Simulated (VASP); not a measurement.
# CsMgBiO3: relaxation of cell and atoms with LDA

Crystal: CsMgBiO3.

```
Cs Mg Bi O
1.0
     3.23052    1.86514    3.79701
    -3.23052    1.86514    3.79701
     0.00000   -3.73028    3.79701
Cs Mg Bi O
1 1 1 3
Direct
  0.91728 0.91728 0.91728
  0.30219 0.30219 0.30219
  0.56530 0.56530 0.56530
  0.49139 0.98224 0.49139
  0.49139 0.49139 0.98224
  0.98224 0.49139 0.49139
```

```json
{"Program": "VASP 6.6.1", "Task": "relaxation of cell and atoms", "Functional": "LDA", "Potentials or basis": "VASP PAW LDA potentials, release 64 (Cs_sv, Mg_sv, Bi_d, O)", "Cutoff": "840 eV", "k mesh": "4 × 4 × 4", "Occupations": "fermi-dirac, width 0.01 eV", "Spin": "no spin polarisation", "Dipole correction": "no", "Further INCAR settings": "ALGO = Normal; EDIFF = 1e-07; IBRION = 2; EDIFFG = -0.005; NSW = 80; ISIF = 3"}
```

The relaxed volume is 21.50 Å³/atom, the relaxed cell is a = 5.230 Å, b = 5.230 Å, c = 5.230 Å, α = 73.93°, β = 73.93°, γ = 73.93° and the space group after relaxing (to 0.1 Å) is R3m (No. 160). The energy gained by relaxing is 22.6 meV/atom. The ionic steps are 32. The pressure after relaxing is 0.0 GPa. The band gap on the k mesh is 2.69 eV.

Step by step:
| step | energy change (eV) | largest force (eV/Å) | pressure (GPa) | volume (Å³) |
| --- | --- | --- | --- | --- |
| 1 | 0.0000 | 0.7974 | -3.97 | 137.27 |
| 2 | -0.0163 | 2.0137 | 3.54 | 126.29 |
| 3 | -0.1008 | 0.5549 | -0.40 | 131.31 |
| 4 | -0.1138 | 0.1963 | -0.11 | 129.75 |
| 5 | -0.1139 | 0.2259 | -0.08 | 129.57 |
| 6 | -0.1200 | 0.1160 | 0.04 | 128.81 |
| 7 | -0.1213 | 0.1185 | 0.12 | 128.24 |
| 8 | -0.1225 | 0.1152 | -0.14 | 128.44 |
| 9 | -0.1227 | 0.1772 | -0.30 | 128.57 |
| 10 | -0.1233 | 0.1612 | -0.31 | 128.52 |
| 11 | -0.1249 | 0.1121 | -0.27 | 128.37 |
| 12 | -0.1271 | 0.0862 | -0.19 | 128.06 |
| 13 | -0.1272 | 0.1907 | -0.01 | 127.45 |
| 14 | -0.1279 | 0.1091 | -0.10 | 127.75 |
| 15 | -0.1294 | 0.0656 | -0.04 | 127.54 |
| 16 | -0.1308 | 0.0874 | 0.15 | 126.91 |
| 17 | -0.1308 | 0.0658 | 0.13 | 127.01 |
| 18 | -0.1316 | 0.0539 | 0.09 | 127.09 |
| 19 | -0.1329 | 0.0469 | 0.01 | 127.33 |
| 20 | -0.1330 | 0.0670 | -0.05 | 127.44 |
| 21 | -0.1333 | 0.0761 | 0.11 | 127.38 |
| 22 | -0.1333 | 0.0773 | 0.13 | 127.37 |
| 23 | -0.1336 | 0.0701 | 0.13 | 127.47 |
| 24 | -0.1345 | 0.0485 | 0.11 | 127.78 |
| 25 | -0.1354 | 0.0298 | 0.08 | 128.39 |
| 26 | -0.1355 | 0.0453 | 0.08 | 128.65 |
| 27 | -0.1356 | 0.0379 | -0.01 | 129.17 |
| 28 | -0.1357 | 0.0063 | 0.01 | 128.94 |
| 29 | -0.1357 | 0.0064 | 0.02 | 128.94 |
| 30 | -0.1357 | 0.0106 | -0.02 | 128.98 |
| 31 | -0.1357 | 0.0076 | -0.01 | 128.98 |
| 32 | -0.1357 | 0.0019 | 0.00 | 128.98 |

Final structure:
```xyz
6
Lattice="3.1452 1.8159 3.7637 -3.1452 1.8159 3.7637 0.0000 -3.6318 3.7637" Properties=species:S:1:pos:R:3 pbc="T T T"
Cs    0.0000    0.0000   10.1580
Mg    0.0000    0.0000    3.4705
Bi    0.0000    0.0000    6.3956
O    -1.5277    0.8820    7.4383
O     0.0000   -1.7640    7.4383
O     1.5277    0.8820    7.4383
```

Levels at points of the mesh, in eV from the valence-band top:
```tsv
k point	band 24	band 25	band 26	band 27	band 28	band 29
(0.00, 0.00, 0.00)	-1.51	-1.51	-1.07	2.87	4.65	4.65
(0.50, 0.00, 0.00)	-1.57	-1.42	-1.12	3.08	4.43	5.05
(0.50, 0.50, 0.00)	-1.57	-1.32	-0.51	2.99	3.64	4.23
(0.50, 0.50, 0.50)	-1.49	-1.00	0.00	2.69	2.69	2.83
```

Run time: 31 min on 1 thread of Intel(R) Xeon(R) Platinum 8259CL CPU @ 2.50GHz (Skylake/Cascade Lake), on a shared host, peak memory 0.37 GiB.

Caveat: spin-orbit coupling is left out, which moves the levels of the heavy elements. A k mesh can miss the band edges.
